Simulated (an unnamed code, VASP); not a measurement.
## CO2: VASP beside the unnamed code

```
C O
1.0
     3.51610    0.00000    0.00000
     0.00000    3.51610    0.00000
     0.00000    0.00000    4.10430
C O
2 4
Cartesian
  0.0000 0.0000 0.0000
  1.7580 1.7580 2.0522
  0.8087 0.8087 0.0000
  0.9493 2.5668 2.0522
  2.7074 2.7074 0.0000
  2.5668 0.9493 2.0522
```

Alike in both runs: task relaxation of cell and atoms; functional PBEsol; k mesh 5 × 5 × 5; no spin polarisation.

|  | VASP | unnamed code |
| --- | --- | --- |
| version | VASP 6.6.1 | unnamed code |
| potentials or method | VASP PAW PBE potentials, release 64 (C_h, O_h), cutoff 1340 eV | plane waves, PAW |
| occupations | gaussian, width 0.01 eV | fixed |
| valence electrons in the cell | 32 | 32 |

The unnamed code gave:

```
relaxed volume (Å³/atom)                                                      : 16.87
relaxed length of the cell vector where the two differ most in proportion (Å) : 4.614
```

Task: Estimate VASP's values.

Result: Relaxed volume (Å³/atom): 14.93; relaxed length of the cell vector where the two differ most in proportion (Å): 4.318.

VASP's potentials were made for PBE, not for PBEsol. One of these differences is far larger than is usual between the two programs; its cause wasn't traced.

Noted on VASP's run: the volume moved by over 15 %.
